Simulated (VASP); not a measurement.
# NiO (Pm-3m) in VASP: a series of runs

Runs on NiO. Level: PBE. Tasks: single point.

Program: VASP 6.6.1. These are calculated values, not measurements. Logs are shortened: lines on timing, memory, paths and dates and some standing lists are left out, and cuts for length are marked.

## (1) The cell of the first run

The structure is cubic, space group Pm-3m (No. 221). Conventional cell: a = 2.505 Å, b = 2.505 Å, c = 2.505 Å, α = 90.00°, β = 90.00°, γ = 90.00°. Within 2.9 Å of Ni (site symmetry m-3m) lie 8 O at 2.17 Å and 6 Ni at 2.50 Å. O (site symmetry m-3m) has 8 Ni at 2.17 Å and 6 O at 2.50 Å within 2.9 Å.

## (2) Single point, PBE

Input file INCAR:

```
ALGO     = Normal         # electronic algorithm
EDIFF    = 1E-7           # SCF threshold, eV
ENCUT    = 520            # plane-wave cutoff, eV
GGA      = PE             # functional
ISIF     = 2              # what is computed and relaxed
ISMEAR   = -1             # smearing method
LASPH    = T              # aspherical terms in the spheres
LCHARG   = F              # write CHGCAR
LREAL    = F              # projectors in reciprocal space
LWAVE    = F              # write WAVECAR
NBANDS   = 15             # bands
NELM     = 80             # most SCF steps
PREC     = Accurate       # precision mode
SIGMA    = 0.05           # smearing width, eV
```

Input file KPOINTS:

```
k-points
0
Gamma
  11 11 11
```

Input file POSCAR:

```
NiO
1.0
    2.5046153800      0.0000000000      0.0000000000
    0.0000000000      2.5046153800      0.0000000000
    0.0000000000      0.0000000000      2.5046153800
Ni O
1 1
Direct
    0.0000000000      0.0000000000      0.0000000000
    0.5000000000      0.5000000000      0.5000000000
```

Potentials or basis: VASP PAW PBE potentials, release 64 (Ni, O).

Command:

```console
> cat potpaw_PBE.64/Ni/POTCAR potpaw_PBE.64/O/POTCAR > POTCAR
> mpirun -np 1 vasp_std > vasp.out
```

OUTCAR:

```text
EDIFF = 1E-7
   ENCUT = 520
   GGA = PE
   ISIF = 2
   ISMEAR = -1
   LASPH = T
   LREAL = F
   NELM = 80
   PREC = Accurate

 ion  position               nearest neighbor table
   1  0.000  0.000  0.000-   2 2.17   2 2.17   2 2.17   2 2.17   2 2.17   2 2.17   2 2.17   2 2.17

   2  0.500  0.500  0.500-   1 2.17   1 2.17   1 2.17   1 2.17   1 2.17   1 2.17   1 2.17   1 2.17

  LATTYP: Found a simple cubic cell.
 ALAT       =     2.5046153800

  Lattice vectors:

 A1 = (   2.5046153800,   0.0000000000,   0.0000000000)
 A2 = (   0.0000000000,   2.5046153800,   0.0000000000)
 A3 = (   0.0000000000,   0.0000000000,   2.5046153800)

Analysis of symmetry for initial positions (statically):
=====================================================================
 Subroutine PRICEL returns:
 Original cell was already a primitive cell.

 Routine SETGRP: Setting up the symmetry group for a
 simple cubic supercell.

 Subroutine GETGRP returns: Found 48 space group operations
 (whereof 48 operations were pure point group operations)
 out of a pool of 48 trial point group operations.

The static configuration has the point symmetry O_h .

Analysis of symmetry for dynamics (positions and initial velocities):
=====================================================================
 Subroutine PRICEL returns:
 Original cell was already a primitive cell.

 Routine SETGRP: Setting up the symmetry group for a
 simple cubic supercell.

 Subroutine GETGRP returns: Found 48 space group operations
 (whereof 48 operations were pure point group operations)
 out of a pool of 48 trial point group operations.

The dynamic configuration has the point symmetry O_h .

 Subroutine INISYM returns: Found 48 space group operations
 (whereof 48 operations are pure point group operations),
 and found     1 'primitive' translations

----------------------------------------------------------------------------------------

                                     Primitive cell

  volume of cell :      15.7117

  direct lattice vectors                    reciprocal lattice vectors
     2.504615380  0.000000000  0.000000000     0.399262900  0.000000000  0.000000000
     0.000000000  2.504615380  0.000000000     0.000000000  0.399262900  0.000000000
     0.000000000  0.000000000  2.504615380     0.000000000  0.000000000  0.399262900

  length of vectors
     2.504615380  2.504615380  2.504615380     0.399262900  0.399262900  0.399262900

  position of ions in fractional coordinates (direct lattice)
[... 8 lines left out ...]
----------------------------------------------------------------------------------------

 KPOINTS: k-points

Automatic generation of k-mesh.
 Grid dimensions read from file:
 generate k-points for:   11   11   11

 Generating k-lattice:

  Cartesian coordinates                     Fractional coordinates (reciprocal lattice)
     0.036296627  0.000000000  0.000000000     0.090909091  0.000000000  0.000000000
     0.000000000  0.036296627  0.000000000     0.000000000  0.090909091  0.000000000
     0.000000000  0.000000000  0.036296627     0.000000000  0.000000000  0.090909091

  Length of vectors
     0.036296627  0.036296627  0.036296627

  Shift w.r.t. Gamma in fractional coordinates (k-lattice)
     0.000000000  0.000000000  0.000000000

 Subroutine IBZKPT returns following result:
 ===========================================

 Found     56 irreducible k-points:

 Following reciprocal coordinates:
            Coordinates               Weight
  0.000000  0.000000  0.000000      1.000000
  0.090909  0.000000  0.000000      6.000000
  0.181818  0.000000  0.000000      6.000000
  0.272727  0.000000  0.000000      6.000000
  0.363636  0.000000  0.000000      6.000000
  0.454545  0.000000  0.000000      6.000000
[... 16 lines left out ...]
  0.181818  0.090909  0.090909     24.000000
  0.272727  0.090909  0.090909     24.000000
 [... further k-points ...]
   k-points           NKPTS =     56   k-points in BZ     NKDIM =     56   number of bands    NBANDS=     15
   number of dos      NEDOS =    301   number of ions     NIONS =      2
   total plane-waves  NPLWV =   8000
   dimension x,y,z NGX =    20 NGY =   20 NGZ =   20
   dimension x,y,z NGXF=    40 NGYF=   40 NGZF=   40
   ions per type =               1   1
   NGX,Y,Z   is equivalent  to a cutoff of  13.28, 13.28, 13.28 a.u.
   NGXF,Y,Z  is equivalent  to a cutoff of  26.55, 26.55, 26.55 a.u.
 SYSTEM =  unknown system
   PREC   = accura    normal or accurate (medium, high low for compatibility)
   ISTART =      0    job   : 0-new  1-cont  2-samecut
   ICHARG =      2    charge: 1-file 2-atom 10-const
   ISPIN  =      1    spin polarized calculation?
   LNONCOLLINEAR =      F non collinear calculations
   LSORBIT =      F    spin-orbit coupling
   LASPH  =      T    aspherical Exc in radial PAW
   ENCUT  =  520.0 eV  38.22 Ry    6.18 a.u.   4.66  4.66  4.66*2*pi/ulx,y,z
   NELM   =     80;   NELMIN=  2; NELMDL= -5     # of ELM steps
   EDIFF  = 0.1E-06   stopping-criterion for ELM
   LREAL  =      F    real-space projection
   EDIFFG = 0.1E-05   stopping-criterion for IOM
   NSW    =      0    number of steps for IOM
   IBRION =     -1    ionic relax: 0-MD 1-quasi-New 2-CG
   NFREE  =      0    steps in history (QN), initial steepest desc. (CG)
   ISIF   =      2    stress and relaxation
   ISYM   =      2    0-nonsym 1-usesym 2-fastsym
   POTIM  = 0.5000    time-step for ionic-motion
   TEBEG  =    0.0;   TEEND  =   0.0 temperature during run
   PSTRESS=    0.0 pullay stress
   NELECT =      16.0000    total number of electrons
   NUPDOWN=      -1.0000    fix difference up-down
   EMIN   =  10.00;   EMAX   =-10.00  energy-range for DOS
   EFERMI =   0.00;   METHOD = LEGACY
   ISMEAR =    -1;   SIGMA  =   0.05  broadening in eV -4-tet -1-fermi 0-gaus
   EFERMI_NEDOS =   21; number of points for ismear=-14 and -15
   IALGO  =     38    algorithm
   IMIX   =      4    mixing-type and parameters
     AMIX     =   0.40;   BMIX     =  1.00
     AMIX_MAG =   1.60;   BMIX_MAG =  1.00
  volume/ion in A,a.u.               =       7.86        53.01
  Fermi-wavevector in a.u.,A,eV,Ry     =   1.647051  3.112476 36.909583  2.712778
  Thomas-Fermi vector in A             =   2.736576
   LORBIT       =      0    0 simple, 1 ext, 2 COOP (PROOUT), +10 PAW based schemes
   GGA     = PE    functional components
   LHFCALC =     F    Hartree Fock is set to
   AEXX    =    0.0000 exact exchange contribution
   IVDW    =     0    specifies the selected vdW correction
   LEPSILON=     F    determine dielectric tensor
   LRPA    =     F    only Hartree local field effects (RPA)
 non-spin polarized calculation
  energy-cutoff  :      520.00
  volume of cell :       15.71
 maximum number of plane-waves:       441
 NGX is ok and might be reduce to    20
   NGX =  9   NGY =  9   NGZ =  9

 number of electron      15.9999992 magnetization

 Free energy of the ion-electron system (eV)
  ---------------------------------------------------
  ext. energy  EPLUGINS =         0.00000000
  ---------------------------------------------------
  free energy    TOTEN  =       -10.34260936 eV

  energy without entropy =      -10.32431158  energy(sigma->0) =      -10.33346047

 E-fermi :   9.7769     XC(G=0): -13.7261

 val. band max:        9.7477501748   @ k =   0.4545   0.4545   0.2727
 cond. band min:       9.8020902031   @ k =   0.4545   0.3636   0.2727
 fundamental gap:      0.0543400284
 Fermi energy:         9.7769228213

 k-point     1 :       0.0000    0.0000    0.0000
  band No.  band energies     occupation
      1     -11.5342      2.00000
      2       6.3854      2.00000
      3       6.3854      2.00000
      4       6.7942      2.00000
      5       6.7942      2.00000
      6       6.7942      2.00000
      7       8.9272      2.00000
      8       8.9272      2.00000
      9       8.9272      2.00000
     10      11.6370      0.00000
     11      26.4886      0.00000
     12      26.4886      0.00000
     13      31.9972      0.00000
     14      31.9972      0.00000
     15      31.9972      0.00000

 k-point     2 :       0.0909    0.0000    0.0000
  band No.  band energies     occupation
      1     -11.4317      2.00000
      2       5.5221      2.00000
      3       6.4190      2.00000
      4       6.6560      2.00000
      5       6.6560      2.00000
      6       7.1526      2.00000
      7       8.9348      2.00000
      8       9.0953      2.00000
      9       9.0953      2.00000
     10      12.1758      0.00000
     11      26.0483      0.00000
     12      26.5247      0.00000
     13      31.8032      0.00000
     14      31.8032      0.00000
     15      32.4690      0.00000

 k-point     3 :       0.1818    0.0000    0.0000
  band No.  band energies     occupation
      1     -11.1413      2.00000
      2       4.0139      2.00000
      3       6.3510      2.00000
      4       6.3510      2.00000
      5       6.5104      2.00000
      6       7.6722      2.00000
      7       8.9553      2.00000
      8       9.4852      1.99417
      9       9.4852      1.99417
     10      13.2922      0.00000
     11      24.8180      0.00000
     12      26.6315      0.00000
     13      31.2249      0.00000
     14      31.2249      0.00000
     15      33.8977      0.00000
[... 343 lines left out ...]
 k-point    23 :       0.1818    0.0909    0.0909
  band No.  band energies     occupation
      1     -10.9552      2.00000
      2       4.1139      2.00000
      3       5.5565      2.00000
      4       5.6671      2.00000
      5       7.1469      2.00000
      6       7.8922      2.00000
      7       8.8863      2.00000
      8       9.3445      1.99965
      9       9.4922      1.99329
     10      14.1422      0.00000
     11      24.9098      0.00000
     12      26.1262      0.00000
     13      29.8648      0.00000
     14      31.6302      0.00000
     15      34.3894      0.00000

 k-point    24 :       0.2727    0.0909    0.0909
  band No.  band energies     occupation
      1     -10.5563      2.00000
      2       2.6407      2.00000
      3       5.4808      2.00000
      4       5.7489      2.00000
      5       7.0034      2.00000
      6       8.4087      2.00000
      7       8.8319      2.00000
      8       9.5252      1.98707
      9       9.9438      0.06859
     10      15.2169      0.00000
     11      23.1467      0.00000
     12      26.3423      0.00000
     13      29.6749      0.00000
     14      30.1866      0.00000
     15      36.5714      0.00000

 [... further k-points ...]

------------------------ aborting loop because EDIFF is reached ----------------------------------------

  FORCE on cell =-STRESS in cart. coord.  units (eV):
  Direction    XX          YY          ZZ          XY          YZ          ZX
  --------------------------------------------------------------------------------------
  -------------------------------------------------------------------------------------
  Total        2.3378189      2.3378189      2.3378189      0.0000000      0.0000000      0.0000000
  in kB      238.3956443    238.3956443    238.3956443      0.0000000      0.0000000      0.0000000
  external PRESSURE =     238.3956443 kB  Pullay stress =       0.0000000 kB

 VOLUME and BASIS-vectors are now :
 -----------------------------------------------------------------------------
  energy-cutoff  :      520.00
  volume of cell :       15.71
      direct lattice vectors                 reciprocal lattice vectors
     2.504615380  0.000000000  0.000000000     0.399262900  0.000000000  0.000000000
     0.000000000  2.504615380  0.000000000     0.000000000  0.399262900  0.000000000
     0.000000000  0.000000000  2.504615380     0.000000000  0.000000000  0.399262900

 POSITION                                       TOTAL-FORCE (eV/Angst)
 -----------------------------------------------------------------------------------
      0.00000      0.00000      0.00000         0.000000      0.000000      0.000000
      1.25231      1.25231      1.25231         0.000000      0.000000      0.000000
 -----------------------------------------------------------------------------------
    total drift:                                0.000000      0.000000      0.000000

  FREE ENERGIE OF THE ION-ELECTRON SYSTEM (eV)
  ---------------------------------------------------
  free  energy   TOTEN  =       -10.3426093649 eV

  energy  without entropy=      -10.3243115845  energy(sigma->0) =      -10.33346047
```

It took 20 s on 1 thread of Intel Xeon 8259CL, shared host; peak memory 0.13 GiB.

What came out:

```yaml
Free_energy: -10.3426 eV
Pressure: 23.8 GPa
Band_gap_on_the_k_mesh: zero (band 8 reaches 10.71 eV, above the bottom of band 9 at 8.93 eV)
```

Caveat: the run has no spin polarisation; semilocal functionals often make such compounds metallic where correlation or magnetic order opens a gap, which also shifts bond lengths. Spin polarisation is off, so any magnetic state and its effect on volume and gap are missing.

(Continued in part 2 of 2.)
